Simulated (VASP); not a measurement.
Wanted: the native input for a VASP 6.6.1 run.

- Task: single point
- Functional: LDA
- Potentials or basis: VASP PAW LDA potentials, release 64 (Se)
- Cutoff: 500 eV
- k mesh: 6 × 6 × 5
- Occupations: fermi-dirac, width 0.03 eV
- Spin: no spin polarisation
- Dipole correction: no
- Further INCAR settings: ALGO = Normal; EDIFF = 1e-06; NBANDS = 16

The structure of Se lies in POSCAR:

```
Se
1.0
    4.4098619484      0.0000000000      0.0000000000
   -2.2049309742      3.8190524745      0.0000000000
    0.0000000000      0.0000000000      4.9536000000
Se
3
Direct
    0.2254000000      0.0000000000      0.3333333333
    0.0000000000      0.2254000000      0.6666666667
    0.7746000000      0.7746000000      0.0000000000
```

This cell differs from its parent crystal: equal xx and yy strain of +1 %.

The input as run:

INCAR

```
SYSTEM = Se
  ALGO = Normal
  EDIFF = 1E-6
  ENCUT = 500
  GGA_COMPAT = .FALSE.
  ISIF = 2
  ISMEAR = -1
  LASPH = .TRUE.
  LCHARG = .FALSE.
  LREAL = .FALSE.
  LWAVE = .FALSE.
  NBANDS = 16
  NELM = 120
  PREC = Accurate
  SIGMA = 0.03
```

KPOINTS

```
k-points
0
G
  6 6 5
  0 0 0
```

Potentials or basis: VASP PAW LDA potentials, release 64 (Se).

Run with:

```bash
$ cat potpaw_LDA.64/Se/POTCAR > POTCAR
$ mpirun -np 1 vasp_std > vasp.out
```

It gave:

* Pressure: -1.9 GPa
* Largest force: 0.070 eV/Å
* Band gap on the k mesh: 1.18 eV (least direct gap 1.45 eV)

Caveat: the cell differs from its parent crystal (equal xx and yy strain of +1 %).

Wall time 33 s on 1 thread of Intel Xeon 8481C (shared host), peak memory 0.17 GiB.
